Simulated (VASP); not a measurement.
# MnCu2SnSe2S2 (C2) in VASP: single point with PBEsol

Aim: the single point of MnCu2SnSe2S2 with PBEsol.

Everything below comes from runs of VASP 6.6.1. Logs are shortened: lines on timing, memory, paths and dates and some standing lists are left out, and cuts for length are marked.

**1. The cell of the first run**

It takes space group C2 (No. 5, monoclinic). The conventional cell has a = 11.604 Å, b = 5.636 Å, c = 5.640 Å, α = 90.00°, β = 118.33°, γ = 90.00°. Within 2.8 Å of Mn (site symmetry 2) lie 2 S at 2.12 Å and 2 Se at 2.25 Å. Cu (site symmetry 1) has 2 S at 2.25 to 2.26 Å and 2 Se at 2.41 to 2.42 Å within 3.0 Å. Sn (site symmetry 2) has 2 S at 2.63 Å and 2 Se at 2.74 Å within 3.5 Å. Se (site symmetry 1) has 1 Mn at 2.25 Å and 2 Cu at 2.41 to 2.42 Å and 1 Sn at 2.74 Å within 3.0 Å. S (site symmetry 1) has 1 Mn at 2.12 Å and 2 Cu at 2.25 to 2.26 Å and 1 Sn at 2.63 Å within 2.8 Å.

**2. Single point, PBEsol**

INCAR

```
SYSTEM = MnCu2SnSe2S2
  ALGO = Normal
  EDIFF = 1E-6
  ENCUT = 600
  GGA = PS
  GGA_COMPAT = .False.
  ISIF = 2
  ISMEAR = 0
  LASPH = .True.
  LCHARG = .True.
  LELF = .True.
  LREAL = .False.
  LVHAR = .True.
  LWAVE = .False.
  NBANDS = 46
  NELM = 120
  PREC = Accurate
  SIGMA = 0.1
```

KPOINTS

```
k-points
0
Gamma
  4 4 4
  0 0 0
```

POSCAR

```
MnCu2SnSe2S2
1.0
    5.6357899252      0.0000000000      0.0000000000
    0.0000000000      5.6401995255      0.0354264862
   -2.8178949626     -2.7852435868      5.0897005277
Mn Cu Sn Se S
1 2 1 2 2
Direct
    0.0184429592      0.0000000000      0.0000000000
    0.2435094475      0.7733261077      0.4998819086
    0.7436275389      0.2266738923      0.5001180914
    0.4856866001      0.5000000000      0.0000000000
    0.9268328329      0.3473460737      0.2729876854
    0.6538451475      0.6526539263      0.7270123146
    0.3480752139      0.9208883339      0.2680949540
    0.0799802599      0.0791116661      0.7319050460
```

Potentials or basis: VASP PAW PBE potentials, release 64 (Mn_pv, Cu, Sn_d, Se, S).

Command:

```
> cat potpaw_PBE.64/Mn_pv/POTCAR potpaw_PBE.64/Cu/POTCAR potpaw_PBE.64/Sn_d/POTCAR potpaw_PBE.64/Se/POTCAR potpaw_PBE.64/S/POTCAR > POTCAR
> mpirun -np 1 vasp_std > vasp.out
```

OUTCAR:

```text
SYSTEM = MnCu2SnSe2S2
   EDIFF = 1E-6
   ENCUT = 600
   GGA = PS
   ISIF = 2
   ISMEAR = 0
   LASPH = .True.
   LREAL = .False.
   NELM = 120
   PREC = Accurate

 ion  position               nearest neighbor table
   1  0.018  0.000  0.000-   8 2.12   7 2.12   5 2.25   6 2.25
   2  0.244  0.773  0.500-   8 2.25   7 2.26   5 2.41   6 2.42
   3  0.744  0.227  0.500-   7 2.25   8 2.26   6 2.41   5 2.42
   4  0.486  0.500  0.000-   7 2.63   8 2.63   5 2.74   6 2.74
   5  0.927  0.347  0.273-   1 2.25   2 2.41   3 2.42   4 2.74
   6  0.654  0.653  0.727-   1 2.25   3 2.41   2 2.42   4 2.74
   7  0.348  0.921  0.268-   1 2.12   3 2.25   2 2.26   4 2.63
   8  0.080  0.079  0.732-   1 2.12   2 2.25   3 2.26   4 2.63

  LATTYP: Found a base centered monoclinic cell.
 ALAT       =    11.6039016369
 B/A-ratio  =     0.4856806014
 C/A-ratio  =     0.4860701994
 COS(beta)  =    -0.4745335836

  Lattice vectors:

 A1 = (  -2.8178949626,  -2.7852435868,   5.0897005277)
 A2 = (   2.8178949626,  -2.7852435868,   5.0897005277)
 A3 = (   0.0000000000,   5.6401995255,   0.0354264862)

Analysis of symmetry for initial positions (statically):
=====================================================================
 Subroutine PRICEL returns:
 Original cell was already a primitive cell.

 Routine SETGRP: Setting up the symmetry group for a
 base centered monoclinic supercell.

 Subroutine GETGRP returns: Found  2 space group operations
 (whereof  2 operations were pure point group operations)
 out of a pool of  4 trial point group operations.

The static configuration has the point symmetry C_2 .

Analysis of symmetry for dynamics (positions and initial velocities):
=====================================================================
 Subroutine PRICEL returns:
 Original cell was already a primitive cell.

 Routine SETGRP: Setting up the symmetry group for a
 base centered monoclinic supercell.

 Subroutine GETGRP returns: Found  2 space group operations
 (whereof  2 operations were pure point group operations)
 out of a pool of  4 trial point group operations.

The dynamic configuration has the point symmetry C_2 .

 Subroutine INISYM returns: Found  2 space group operations
 (whereof  2 operations are pure point group operations),
 and found     1 'primitive' translations

[... 110 lines left out ...]
   NFREE  =      0    steps in history (QN), initial steepest desc. (CG)
   ISIF   =      2    stress and relaxation
   ISYM   =      2    0-nonsym 1-usesym 2-fastsym
   POTIM  = 0.5000    time-step for ionic-motion
   TEBEG  =    0.0;   TEEND  =   0.0 temperature during run
   PSTRESS=    0.0 pullay stress
   NELECT =      73.0000    total number of electrons
   NUPDOWN=      -1.0000    fix difference up-down
   EMIN   =  10.00;   EMAX   =-10.00  energy-range for DOS
   EFERMI =   0.00;   METHOD = LEGACY
   ISMEAR =     0;   SIGMA  =   0.10  broadening in eV -4-tet -1-fermi 0-gaus
   EFERMI_NEDOS =   21; number of points for ismear=-14 and -15
   IALGO  =     38    algorithm
   IMIX   =      4    mixing-type and parameters
     AMIX     =   0.40;   BMIX     =  1.00
     AMIX_MAG =   1.60;   BMIX_MAG =  1.00
  volume/ion in A,a.u.               =      20.29       136.94
  Fermi-wavevector in a.u.,A,eV,Ry     =   1.254215  2.370122 21.402706  1.573055
  Thomas-Fermi vector in A             =   2.388030
   LORBIT       =      0    0 simple, 1 ext, 2 COOP (PROOUT), +10 PAW based schemes
   GGA     = PS    functional components
   LHFCALC =     F    Hartree Fock is set to
   AEXX    =    0.0000 exact exchange contribution
   IVDW    =     0    specifies the selected vdW correction
   LEPSILON=     F    determine dielectric tensor
   LRPA    =     F    only Hartree local field effects (RPA)
 non-spin polarized calculation
 Gauss-broadening in eV      SIGMA  =   0.10
  energy-cutoff  :      600.00
  volume of cell :      162.34
 maximum number of plane-waves:      5440
 NGX is ok and might be reduce to    48

 number of electron      72.9999995 magnetization

 Free energy of the ion-electron system (eV)
  ---------------------------------------------------
  ext. energy  EPLUGINS =         0.00000000
  ---------------------------------------------------
  free energy    TOTEN  =       -40.78313309 eV

  energy without entropy =      -40.74465435  energy(sigma->0) =      -40.76389372

 E-fermi :   5.4785     XC(G=0): -10.1854

 val. band max:        5.4760711986   @ k =   0.0000   0.2500   0.5000
 cond. band min:       5.4922747106   @ k =   0.0000  -0.2500   0.2500
 fundamental gap:      0.0162035120
 Fermi energy:         5.4784597438

 k-point     1 :       0.0000    0.0000    0.0000
  band No.  band energies     occupation
      1     -42.5294      2.00000
      2     -42.4220      2.00000
      3     -42.3866      2.00000
      4     -16.3765      2.00000
      5     -16.3749      2.00000
      6     -16.3693      2.00000
[... 1165 lines left out ...]
     45      10.3817      0.00000
     46      10.5265      0.00000

------------------------ aborting loop because EDIFF is reached ----------------------------------------

  FORCE on cell =-STRESS in cart. coord.  units (eV):
  Direction    XX          YY          ZZ          XY          YZ          ZX
  --------------------------------------------------------------------------------------
  -------------------------------------------------------------------------------------
  Total        0.2952956      0.3062844      0.1917835      0.0000000      0.1135940      0.0000000
  in kB        2.9143104      3.0227604      1.8927360      0.0000000      1.1210741      0.0000000
  external PRESSURE =       2.6099356 kB  Pullay stress =       0.0000000 kB

 VOLUME and BASIS-vectors are now :
 -----------------------------------------------------------------------------
  energy-cutoff  :      600.00
  volume of cell :      162.34
      direct lattice vectors                 reciprocal lattice vectors
     5.635789925  0.000000000  0.000000000     0.177437416 -0.000614924  0.097901101
     0.000000000  5.640199525  0.035426486     0.000000000  0.176691369  0.096691053
    -2.817894963 -2.785243587  5.089700528     0.000000000 -0.001229847  0.195802203

 POSITION                                       TOTAL-FORCE (eV/Angst)
 -----------------------------------------------------------------------------------
      0.10394      0.00000      0.00000        -0.000337      0.000000      0.000000
     -0.03625      2.96942      2.57165         0.012188     -0.019905     -0.003775
      2.78165     -0.11446      2.55348         0.012188      0.019905      0.003775
      2.73723      2.82010      0.01771         0.010219      0.000000      0.000000
      4.45418      1.19876      1.40173        -0.016690      0.022845     -0.010902
      1.63629      1.65619      3.72340        -0.016690     -0.022845      0.010902
      1.20622      4.44728      1.39715        -0.000439     -0.000880     -0.021687
     -1.61168     -1.59233      3.72798        -0.000439      0.000880      0.021687
 -----------------------------------------------------------------------------------
    total drift:                               -0.000293      0.000002      0.000038

  FREE ENERGIE OF THE ION-ELECTRON SYSTEM (eV)
  ---------------------------------------------------
  free  energy   TOTEN  =       -40.7831330920 eV

  energy  without entropy=      -40.7446543462  energy(sigma->0) =      -40.76389372
```

Wall time 3.3 min (1 thread of Intel Xeon (Emerald Rapids), shared host); peak memory 0.51 GiB.

Results:

```
Free energy            : -40.7831 eV
Pressure               : 0.3 GPa
Largest force          : 0.030 eV/Å
Band gap on the k mesh : zero (an odd number of electrons rules out a gap without spin polarisation)
```

Forces in eV/Å, atoms in the order of the input:
```
Mn   0.000  0.000  0.000
Cu   0.012 -0.020 -0.004
Cu   0.012  0.020  0.004
Sn   0.010  0.000  0.000
Se  -0.017  0.023 -0.011
Se  -0.017 -0.023  0.011
S    0.000 -0.001 -0.022
S    0.000  0.001  0.022
```

Levels at points of the mesh, in eV from the Fermi level:
```tsv
k point	band 32	band 33	band 34	band 35	band 36	band 37	band 38	band 39	band 40	band 41
(0.00, 0.00, 0.00)	-2.15	-1.97	-1.73	-1.72	-0.07	0.28	0.60	1.22	1.24	1.96
(0.50, 0.00, 0.00)	-1.95	-1.87	-1.77	-0.55	-0.25	-0.11	0.04	0.39	1.14	2.77
(0.00, 0.50, 0.00)	-1.92	-1.86	-1.84	-0.55	-0.22	-0.18	0.08	0.49	1.13	2.71
(0.50, 0.50, 0.00)	-1.81	-1.24	-1.14	-1.05	-0.61	0.13	0.50	0.70	0.90	2.40
(0.00, 0.00, 0.50)	-1.83	-1.67	-1.24	-1.19	-0.81	0.24	0.27	0.33	1.14	1.43
(0.00, 0.50, 0.50)	-1.97	-1.95	-1.72	-0.53	-0.26	-0.09	0.04	0.32	1.10	2.72
```

Caveat: the PAW data sets were made with another functional, which shifts forces and pressure a little; spin-orbit coupling is left out, which moves the levels of the heavy elements; an odd number of electrons without spin polarisation forces a metal; a magnetic or distorted state may lie lower; the run has no spin polarisation; semilocal functionals often make such compounds metallic where correlation or magnetic order opens a gap, which also shifts bond lengths.
